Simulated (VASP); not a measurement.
Write the native input for VASP 6.6.1 that does the following.

| Quantity | Value |
| --- | --- |
| Task | single point |
| Functional | r2SCAN |
| Potentials or basis | VASP PAW PBE potentials, release 64 (Cu) |
| Cutoff | 520 eV |
| k mesh | 22 × 22 × 22 |
| Occupations | gaussian, width 0.15 eV |
| Spin | no spin polarisation |
| Dipole correction | no |
| Further INCAR settings | ALGO = Normal; EDIFF = 1e-06; NBANDS = 12 |

Cu:

```xyz
1
Lattice="0.0000 1.8346 1.8075 1.8346 0.0000 1.8075 1.8346 1.8346 0.0000" Properties=species:S:1:pos:R:3 pbc="T T T"
Cu    0.0000    0.0000    0.0000
```

This cell differs from its parent crystal: strain +0.015 along x and y, +0.000 along z.

The input as run:

POSCAR

```
Cu
1.0
    0.0000000000      1.8346125000      1.8075000000
    1.8346125000      0.0000000000      1.8075000000
    1.8346125000      1.8346125000      0.0000000000
Cu
1
Direct
    0.0000000000      0.0000000000      0.0000000000
```

INCAR.step1

```
ALGO = Normal
EDIFF = 1E-4
ENCUT = 520
GGA = PE
ISMEAR = 0
LASPH = True
LCHARG = False
LREAL = False
LWAVE = True
NBANDS = 12
NELM = 80
PREC = Accurate
SIGMA = 0.15
```

INCAR.step2

```
ALGO = Normal
EDIFF = 1E-6
ENCUT = 520
ISIF = 2
ISMEAR = 0
ISTART = 1
LASPH = True
LCHARG = False
LMIXTAU = True
LREAL = False
LWAVE = False
METAGGA = R2SCAN
NBANDS = 12
NELM = 80
PREC = Accurate
SIGMA = 0.15
```

KPOINTS

```
k-points
0
Gamma
  22 22 22
```

Potentials or basis: VASP PAW PBE potentials, release 64 (Cu).

Run with:

```bash
$ cat potpaw_PBE.64/Cu/POTCAR > POTCAR
$ cp INCAR.step1 INCAR
$ mpirun -np 1 vasp_std > vasp.out
$ cp INCAR.step2 INCAR
$ mpirun -np 1 vasp_std > vasp.out
```

It gave:

The pressure is -8.0 GPa and the band gap on the k mesh is zero (an odd number of electrons rules out a gap without spin polarisation).

Caveat: the cell differs from its parent crystal (strain +0.015 along x and y, +0.000 along z); the cell stands under tension; the PAW data sets were made with another functional, which shifts forces and pressure a little.

Wall time 4.5 min on 1 thread of Intel(R) Xeon(R) Platinum 8488C (Sapphire Rapids), with other jobs on the host, peak memory 0.23 GiB.
